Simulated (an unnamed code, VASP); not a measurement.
MgO in VASP and in the unnamed code

INCAR

```
SYSTEM = MgO
PREC = Accurate
ENCUT = 840
EDIFF = 1E-7
ISMEAR = 0
SIGMA = 0.02
LREAL = .FALSE.
LASPH = .TRUE.
NELM = 120
ALGO = Normal
ISIF = 3
LWAVE = .FALSE.
LCHARG = .FALSE.
IBRION = 2
NSW = 100
EDIFFG = -0.002
GGA_COMPAT = .FALSE.
NELMIN = 4
```

File KPOINTS:

```
Automatic mesh
0
G
  8 8 8
  0 0 0
```

POSCAR

```
MgO
1.0
    0.0000000000      2.0805909286      2.0805909286
    2.0805909286      0.0000000000      2.0805909286
    2.0805909286      2.0805909286      0.0000000000
Mg O
1 1
Direct
    0.0000000000      0.0000000000      0.0000000000
    0.5000000000      0.5000000000      0.5000000000
```

Input for the unnamed code:

```yaml
crystal:
  lattice:
    - [0.0, 2.0805909286, 2.0805909286]
    - [2.0805909286, 0.0, 2.0805909286]
    - [2.0805909286, 2.0805909286, 0.0]
  atoms:
    - { symbol: Mg, position: [0.0, 0.0, 0.0] }
    - { symbol: O, position: [0.5, 0.5, 0.5] }
basis:
  ecutwfc: 600.0
kpoints:
  mp_grid: { grid: [8, 8, 8] }
hamiltonian:
  xc: lda
  pseudopotentials: { kind: paw, paw: { folder: soft_1 } }
scf:
  occupations: { method: gaussian, width: 0.02 }
output:
  forces: true
  stress: true
  eigenvalues: true
  write_density: true
  write_potential: true
  elf: true
  volumetric_format: npy
relax:
  adjacent_minimum: "off"
  f_tol: 0.002
  max_steps: 80
  cell: { stress_tol: 0.02 }
```

Alike in both runs: task relaxation of cell and atoms; functional LDA; k mesh 8 × 8 × 8; occupations gaussian, width 0.02 eV; no spin polarisation.

|  | VASP | unnamed code |
| --- | --- | --- |
| version | VASP 6.6.1 | unnamed code |
| potentials or method | VASP PAW LDA potentials, release 64 (Mg_sv, O) | scalar-relativistic, plane waves, PAW |
| plane-wave cutoff (eV) | 840 | 600 |
| valence electrons in the cell | 16 | 16 |

VASP gave:

```
gap on the k mesh at the Fermi level, each at its own relaxed structure (eV)  : 5.01
relaxed volume (Å³/atom)                                                      : 9.03
relaxed length of the cell vector where the two differ most in proportion (Å) : 2.945
```

Q: Estimate the unnamed code's values.

A: gap on the k mesh at the Fermi level, each at its own relaxed structure (eV): 5.03; relaxed volume (Å³/atom): 9.00; relaxed length of the cell vector where the two differ most in proportion (Å): 2.942.

The unnamed code warns that its potentials were made for another functional, while VASP's fit it. LDA's correlation is that of Perdew and Zunger in VASP and of Perdew and Wang (1992) in the unnamed code.

Time and hardware:

- unnamed code: 1.5 s of wall time on 3 threads of an Intel Xeon at 2.3 GHz, started by `dft run input.yaml --threads 3 --pin off --max-ram 6144MiB --backend cpu --events-out ev --progress --plain --runs-dir out`.

Each time is that of a single run on a shared host, so it is rough. The unnamed code's time covers its whole relaxation, of 4 steps. The unnamed code was a development build.
